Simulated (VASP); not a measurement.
W: single point with PBEsol

Crystal: W.

```
W
1.0
     0.00000    1.99959    1.99959
     1.99959    0.00000    1.99959
     1.99959    1.99959    0.00000
W
1
Direct
  0.00000 0.00000 0.00000
```

This isn't the form of W at room conditions, which is bcc.

```yaml
Program: VASP 6.6.1
Task: single point
Functional: PBEsol
Potentials_or_basis: VASP PAW PBE potentials, release 64 (W_sv)
Cutoff: 500 eV
k_mesh: 17 × 17 × 17
Occupations: fermi-dirac, width 0.1 eV
Spin: no spin polarisation
Dipole_correction: no
Further_INCAR_settings: ALGO = Normal; EDIFF = 1e-06; NBANDS = 13
```

The pressure is 0.7 GPa and the band gap on the k mesh is zero (bands 7 and 8 overlap by 3.64 eV).

Levels at points of the mesh, in eV from the Fermi level:
```csv
k point,band 5,band 6,band 7,band 8,band 9,band 10
"(0.00, 0.00, 0.00)",-9.15,-0.60,-0.60,-0.60,2.64,2.64
```

Wall time 20 s on 1 thread of Intel Xeon 8481C (shared host), peak memory 0.16 GiB.

Caveat: the PAW data sets were made with another functional, which shifts forces and pressure a little; spin-orbit coupling is left out, which moves the levels of the heavy elements.
